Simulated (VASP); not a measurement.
# MgGeSb2 (P1) in VASP: single point with PBEsol

Aim: the single point of MgGeSb2 with PBEsol.

Program: VASP 6.6.1. These are calculated values, not measurements. Logs are shortened: lines on timing, memory, paths and dates and some standing lists are left out, and cuts for length are marked.

**1. The cell of the first run**

The typed cell holds 16 atoms: a = 8.805 Å, b = 8.805 Å, c = 6.495 Å, α = 90.00°, β = 90.00°, γ = 90.00°.

**2. Single point, PBEsol**

Contents of INCAR:

```
SYSTEM = MgGeSb2
PREC = Accurate ; ENCUT = 520
EDIFF = 1E-6 ; ISMEAR = -1
SIGMA = 0.19 ; LREAL = Auto
LASPH = .TRUE. ; NELM = 80
ALGO = Normal ; ISIF = 2
LWAVE = .FALSE. ; LCHARG = .FALSE.
GGA = PS ; NBANDS = 66
```

Contents of KPOINTS:

```
regular mesh
0
G
  2 2 2
  0 0 0
```

Contents of POSCAR:

```
MgGeSb2
1.0
    8.8048220533      0.0000000000      0.0000000000
    0.0000000000      8.8048220533      0.0000000000
    0.0000000000      0.0000000000      6.4951829317
Mg Sb Ge
4 8 4
Direct
    0.0089115941      0.0011657249      0.0005246965
    0.0258481090      0.4907388217      0.0219100834
    0.4969129386     -0.0073752768     -0.0107573568
    0.5195716588      0.4901828764      0.0021280386
   -0.0043187698      0.2556212932      0.2730240270
    0.2478622494     -0.0096427843      0.7374206470
    0.0048404158      0.7542216026      0.2807174208
    0.2458481258      0.5078505815      0.7447134362
    0.4943217448      0.2514358594      0.2550744171
    0.7376358046      0.0009988845      0.7362211427
    0.5000099915      0.7442154947      0.2593811472
    0.7495740357      0.4988650507      0.7219933679
    0.2639546814      0.2566524328      0.4983738001
    0.2583905712      0.7401388649      0.5175507811
    0.7532817767      0.2648753133      0.4937372871
    0.7458532336      0.7599927585      0.4861863066
```

Potentials or basis: VASP PAW PBE potentials, release 64 (Mg, Sb, Ge_d).

On the command line:

```console
> cat potpaw_PBE.64/Mg/POTCAR potpaw_PBE.64/Sb/POTCAR potpaw_PBE.64/Ge_d/POTCAR > POTCAR
> mpirun -np 1 vasp_std > vasp.out
```

OUTCAR:

```text
SYSTEM = MgGeSb2
   PREC = Accurate
   ENCUT = 520
   EDIFF = 1E-6
   ISMEAR = -1
   LREAL = Auto
   LASPH = .TRUE.
   NELM = 80
   ISIF = 2
   GGA = PS

 ion  position               nearest neighbor table
   1  0.009  0.001  0.001-   6 2.71   7 2.84   5 2.86  10 2.94
   2  0.026  0.491  0.022-   5 2.65   8 2.65   7 2.87  12 3.12
   3  0.497  0.993  0.989-  10 2.68   6 2.74  11 2.80   9 2.86
   4  0.520  0.490  0.002-   9 2.68  12 2.72  11 2.80   8 2.94
   5  0.996  0.256  0.273-  15 2.57   2 2.65  13 2.78   1 2.86
   6  0.248  0.990  0.737-  14 2.63   1 2.71   3 2.74  13 2.82
[... 8 lines left out ...]
  15  0.753  0.265  0.494-  12 2.54   5 2.57   9 2.76  10 2.81
  16  0.746  0.760  0.486-  11 2.62   7 2.64  10 2.67  12 2.76

  LATTYP: Found a simple tetragonal cell.
 ALAT       =     8.8048220533
 C/A-ratio  =     0.7376847473

  Lattice vectors:

 A1 = (   8.8048220533,   0.0000000000,   0.0000000000)
 A2 = (   0.0000000000,   8.8048220533,   0.0000000000)
 A3 = (   0.0000000000,   0.0000000000,   6.4951829317)

Analysis of symmetry for initial positions (statically):
=====================================================================
 Subroutine PRICEL returns:
 Original cell was already a primitive cell.

 Routine SETGRP: Setting up the symmetry group for a
 simple tetragonal supercell.

 Subroutine GETGRP returns: Found  1 space group operations
 (whereof  1 operations were pure point group operations)
 out of a pool of 16 trial point group operations.

The static configuration has the point symmetry C_1 .

Analysis of symmetry for dynamics (positions and initial velocities):
=====================================================================
 Subroutine PRICEL returns:
 Original cell was already a primitive cell.

 Routine SETGRP: Setting up the symmetry group for a
 simple tetragonal supercell.

 Subroutine GETGRP returns: Found  1 space group operations
 (whereof  1 operations were pure point group operations)
 out of a pool of 16 trial point group operations.

The dynamic configuration has the point symmetry C_1 .

 Subroutine INISYM returns: Found  1 space group operations
 (whereof  1 operations are pure point group operations),
 and found     1 'primitive' translations

----------------------------------------------------------------------------------------

                                     Primitive cell

  volume of cell :     503.5384

  direct lattice vectors                    reciprocal lattice vectors
     8.804822053  0.000000000  0.000000000     0.113574129  0.000000000  0.000000000
     0.000000000  8.804822053  0.000000000     0.000000000  0.113574129  0.000000000
     0.000000000  0.000000000  6.495182932     0.000000000  0.000000000  0.153960252

  length of vectors
     8.804822053  8.804822053  6.495182932     0.113574129  0.113574129  0.153960252

  position of ions in fractional coordinates (direct lattice)
     0.008911594  0.001165725  0.000524697
     0.025848109  0.490738822  0.021910083
     0.496912939  0.992624723  0.989242643
     0.519571659  0.490182876  0.002128039
     0.995681230  0.255621293  0.273024027
     0.247862249  0.990357216  0.737420647
[... 8 lines left out ...]
     0.753281777  0.264875313  0.493737287
     0.745853234  0.759992758  0.486186307

  ion indices of the primitive-cell ions
   primitive index   ion index
                 1           1
                 2           2
                 3           3
                 4           4
                 5           5
                 6           6
[... 8 lines left out ...]
                15          15
                16          16

----------------------------------------------------------------------------------------

 KPOINTS: regular mesh

Automatic generation of k-mesh.
 Grid dimensions read from file:
 generate k-points for:    2    2    2

 Generating k-lattice:

  Cartesian coordinates                     Fractional coordinates (reciprocal lattice)
     0.056787065  0.000000000  0.000000000     0.500000000  0.000000000  0.000000000
     0.000000000  0.056787065  0.000000000     0.000000000  0.500000000  0.000000000
     0.000000000  0.000000000  0.076980126     0.000000000  0.000000000  0.500000000

  Length of vectors
     0.056787065  0.056787065  0.076980126

  Shift w.r.t. Gamma in fractional coordinates (k-lattice)
     0.000000000  0.000000000  0.000000000

 Subroutine IBZKPT returns following result:
 ===========================================

 Found      8 irreducible k-points:

 Following reciprocal coordinates:
            Coordinates               Weight
  0.000000  0.000000  0.000000      1.000000
  0.500000  0.000000  0.000000      1.000000
  0.000000  0.500000  0.000000      1.000000
  0.500000  0.500000  0.000000      1.000000
  0.000000  0.000000  0.500000      1.000000
  0.500000  0.000000  0.500000      1.000000
  0.000000  0.500000  0.500000      1.000000
  0.500000  0.500000  0.500000      1.000000
   k-points           NKPTS =      8   k-points in BZ     NKDIM =      8   number of bands    NBANDS=     66
   number of dos      NEDOS =    301   number of ions     NIONS =     16
   total plane-waves  NPLWV = 235200
   dimension x,y,z NGX =    70 NGY =   70 NGZ =   48
   dimension x,y,z NGXF=   140 NGYF=  140 NGZF=   96
   ions per type =               4   8   4
   NGX,Y,Z   is equivalent  to a cutoff of  13.22, 13.22, 12.29 a.u.
   NGXF,Y,Z  is equivalent  to a cutoff of  26.43, 26.43, 24.57 a.u.
 SYSTEM =  MgGeSb2
   PREC   = accura    normal or accurate (medium, high low for compatibility)
   ISTART =      0    job   : 0-new  1-cont  2-samecut
   ICHARG =      2    charge: 1-file 2-atom 10-const
   ISPIN  =      1    spin polarized calculation?
   LNONCOLLINEAR =      F non collinear calculations
   LSORBIT =      F    spin-orbit coupling
   LASPH  =      T    aspherical Exc in radial PAW
   ENCUT  =  520.0 eV  38.22 Ry    6.18 a.u.  16.37 16.37 12.08*2*pi/ulx,y,z
   NELM   =     80;   NELMIN=  2; NELMDL= -5     # of ELM steps
   EDIFF  = 0.1E-05   stopping-criterion for ELM
   LREAL  =      T    real-space projection
   EDIFFG = 0.1E-04   stopping-criterion for IOM
   NSW    =      0    number of steps for IOM
   IBRION =     -1    ionic relax: 0-MD 1-quasi-New 2-CG
   NFREE  =      0    steps in history (QN), initial steepest desc. (CG)
   ISIF   =      2    stress and relaxation
   ISYM   =      2    0-nonsym 1-usesym 2-fastsym
   POTIM  = 0.5000    time-step for ionic-motion
   TEBEG  =    0.0;   TEEND  =   0.0 temperature during run
   PSTRESS=    0.0 pullay stress
   NELECT =     104.0000    total number of electrons
   NUPDOWN=      -1.0000    fix difference up-down
   EMIN   =  10.00;   EMAX   =-10.00  energy-range for DOS
   EFERMI =   0.00;   METHOD = LEGACY
   ISMEAR =    -1;   SIGMA  =   0.19  broadening in eV -4-tet -1-fermi 0-gaus
   EFERMI_NEDOS =   21; number of points for ismear=-14 and -15
   IALGO  =     38    algorithm
   IMIX   =      4    mixing-type and parameters
     AMIX     =   0.40;   BMIX     =  1.00
     AMIX_MAG =   1.60;   BMIX_MAG =  1.00
  volume/ion in A,a.u.               =      31.47       212.38
  Fermi-wavevector in a.u.,A,eV,Ry     =   0.967702  1.828692 12.741144  0.936448
  Thomas-Fermi vector in A             =   2.097610
   LORBIT       =      0    0 simple, 1 ext, 2 COOP (PROOUT), +10 PAW based schemes
   GGA     = PS    functional components
   LHFCALC =     F    Hartree Fock is set to
   AEXX    =    0.0000 exact exchange contribution
   IVDW    =     0    specifies the selected vdW correction
   LEPSILON=     F    determine dielectric tensor
   LRPA    =     F    only Hartree local field effects (RPA)
 non-spin polarized calculation
  energy-cutoff  :      520.00
  volume of cell :      503.54
 maximum number of plane-waves:     13600
 NGX is ok and might be reduce to    70
   NGX = 33   NGY = 33   NGZ = 25

 number of electron     104.0000012 magnetization

 Free energy of the ion-electron system (eV)
  ---------------------------------------------------
  ext. energy  EPLUGINS =         0.00000000
  ---------------------------------------------------
  free energy    TOTEN  =       -62.29726619 eV

  energy without entropy =      -61.61338616  energy(sigma->0) =      -61.95532617

 E-fermi :   3.7982     XC(G=0):  -8.6257

 val. band max:        3.7776015442   @ k =   0.5000   0.0000   0.0000
 cond. band min:       3.8301901695   @ k =   0.0000   0.5000   0.0000
 fundamental gap:      0.0525886253
 Fermi energy:         3.7982100377

 k-point     1 :       0.0000    0.0000    0.0000
  band No.  band energies     occupation
      1     -21.0683      2.00000
      2     -21.0604      2.00000
      3     -21.0567      2.00000
      4     -21.0458      2.00000
      5     -21.0415      2.00000
      6     -21.0294      2.00000
[... 56 lines left out ...]
     63       6.7146      0.00000
     64       7.0207      0.00000

 k-point     2 :       0.5000    0.0000    0.0000
  band No.  band energies     occupation
      1     -21.0683      2.00000
      2     -21.0604      2.00000
      3     -21.0567      2.00000
      4     -21.0458      2.00000
      5     -21.0415      2.00000
      6     -21.0294      2.00000
[... 56 lines left out ...]
     63       6.6944      0.00000
     64       6.7477      0.00000

 k-point     3 :       0.0000    0.5000    0.0000
  band No.  band energies     occupation
      1     -21.0683      2.00000
      2     -21.0604      2.00000
      3     -21.0567      2.00000
      4     -21.0458      2.00000
      5     -21.0415      2.00000
      6     -21.0294      2.00000
[... 324 lines left out ...]
     63       6.7011      0.00000
     64       6.8133      0.00000

 k-point     8 :       0.5000    0.5000    0.5000
  band No.  band energies     occupation
      1     -21.0683      2.00000
      2     -21.0604      2.00000
      3     -21.0567      2.00000
      4     -21.0458      2.00000
      5     -21.0415      2.00000
      6     -21.0294      2.00000
[... 56 lines left out ...]
     63       7.2446      0.00000
     64       7.2902      0.00000
 [bands above 64 left out]

------------------------ aborting loop because EDIFF is reached ----------------------------------------

  FORCE on cell =-STRESS in cart. coord.  units (eV):
  Direction    XX          YY          ZZ          XY          YZ          ZX
  --------------------------------------------------------------------------------------
  -------------------------------------------------------------------------------------
  Total        1.9329404      1.9291335      2.8084681      0.4080366     -0.6561898     -4.9900963
  in kB        6.1503028      6.1381899      8.9360897      1.2983062     -2.0878893    -15.8776767
  external PRESSURE =       7.0748608 kB  Pullay stress =       0.0000000 kB

 VOLUME and BASIS-vectors are now :
 -----------------------------------------------------------------------------
  energy-cutoff  :      520.00
  volume of cell :      503.54
      direct lattice vectors                 reciprocal lattice vectors
     8.804822053  0.000000000  0.000000000     0.113574129  0.000000000  0.000000000
     0.000000000  8.804822053  0.000000000     0.000000000  0.113574129  0.000000000
     0.000000000  0.000000000  6.495182932     0.000000000  0.000000000  0.153960252

 POSITION                                       TOTAL-FORCE (eV/Angst)
 -----------------------------------------------------------------------------------
      0.07847      0.01026      0.00341        -0.603878      0.025115      0.150932
      0.22759      4.32087      0.14231        -0.954830      0.720197     -0.138382
      4.37523      8.73988      6.42531        -0.248494      0.124744      0.541162
      4.57474      4.31597      0.01382        -0.460055      0.413152     -0.301258
      8.76680      2.25070      1.77334         0.775404     -0.723880     -0.072437
      2.18238      8.71992      4.78968         0.173885      0.622823     -0.338501
[... 8 lines left out ...]
      6.63251      2.33218      3.20691        -0.793532     -1.105604     -0.013337
      6.56710      6.69160      3.15787         0.176491     -0.325325      0.554405
 -----------------------------------------------------------------------------------
    total drift:                               -0.001904      0.007704      0.007470

  FREE ENERGIE OF THE ION-ELECTRON SYSTEM (eV)
  ---------------------------------------------------
  free  energy   TOTEN  =       -62.2972661870 eV

  energy  without entropy=      -61.6133861561  energy(sigma->0) =      -61.95532617
```

It took 5.3 min on 1 thread of Intel Xeon Platinum 8559C (Emerald Rapids), shared host; peak memory 0.6 GiB.

Results:

```yaml
Free_energy: -62.2973 eV
Pressure: 0.7 GPa
Largest_force: 1.361 eV/Å
Band_gap_on_the_k_mesh: zero (bands 52 and 53 overlap by 0.26 eV)
```

Forces in eV/Å, atoms in the order of the input:
```
Mg  -0.604  0.025  0.151
Mg  -0.955  0.720 -0.138
Mg  -0.248  0.125  0.541
Mg  -0.460  0.413 -0.301
Sb   0.775 -0.724 -0.072
Sb   0.174  0.623 -0.339
Sb   0.234 -0.097 -0.485
Sb   0.908 -0.985  0.198
Sb   0.688 -0.548 -0.032
Sb   0.838  0.409 -0.253
Sb  -0.296  0.033 -0.131
Sb   0.642  0.969  0.622
Ge  -0.957 -0.257  0.604
Ge  -0.122  0.724 -0.905
Ge  -0.794 -1.106 -0.013
Ge   0.176 -0.325  0.554
```

Caveat: the k points lie up to 0.48 Å⁻¹ apart; the atoms stand as in a frame of molecular dynamics; semilocal functionals underestimate gaps, and a narrow one can read as zero; the PAW data sets were made with another functional, which shifts forces and pressure a little; spin-orbit coupling is left out, which moves the levels of the heavy elements.

The gap in the log of VASP goes by the Fermi energy; the results here count the filled bands.